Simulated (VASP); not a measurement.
**KRbF2: single point with PBE**

Crystal: KRbF2.

```
CELL_PARAMETERS angstrom
1.97225 1.13868 6.45685
-1.97225 1.13868 6.45685
0.00000 -2.27736 6.45685
ATOMIC_POSITIONS crystal
K 0.00000 0.00000 0.00000
Rb 0.50000 0.50000 0.50000
F 0.25432 0.25432 0.25432
F 0.74568 0.74568 0.74568
```

```json
{
  "Program": "VASP 6.6.1",
  "Task": "single point",
  "Functional": "PBE",
  "Potentials or basis": "VASP PAW PBE potentials, release 64 (K_sv, Rb_sv, F)",
  "Cutoff": "520 eV",
  "k mesh": "6 × 6 × 6",
  "Occupations": "gaussian, width 0.01 eV",
  "Spin": "no spin polarisation",
  "Dipole correction": "no",
  "Further INCAR settings": "ALGO = Normal; EDIFF = 1e-06; NBANDS = 24"
}
```

```
Pressure               : 0.0 GPa
Band gap on the k mesh : 5.71 eV
```

Forces on the atoms (eV/Å):
```
K    0.000  0.000  0.000
Rb   0.000  0.000  0.000
F    0.000  0.000 -0.002
F    0.000  0.000  0.002
```

Levels at points of the mesh, in eV from the valence-band top:
```
           k point  band 13  band 14  band 15  band 16  band 17  band 18  band 19  band 20
(0.00, 0.00, 0.00)    -0.33    -0.01    -0.01     0.00     5.71     8.32    10.17    10.17
(0.50, 0.00, 0.00)    -0.29    -0.22    -0.13    -0.10     8.08     9.04     9.26     9.59
(0.50, 0.50, 0.00)    -0.33    -0.10    -0.03    -0.02     7.58     8.56     9.53    10.28
(0.50, 0.50, 0.50)    -0.18    -0.18    -0.17    -0.17     6.92     7.40     9.28     9.89
```

Wall time 4.3 min on 1 thread of Intel(R) Xeon(R) Platinum 8488C (Sapphire Rapids) (shared host), peak memory 0.38 GiB.

A k mesh can miss the band edges.
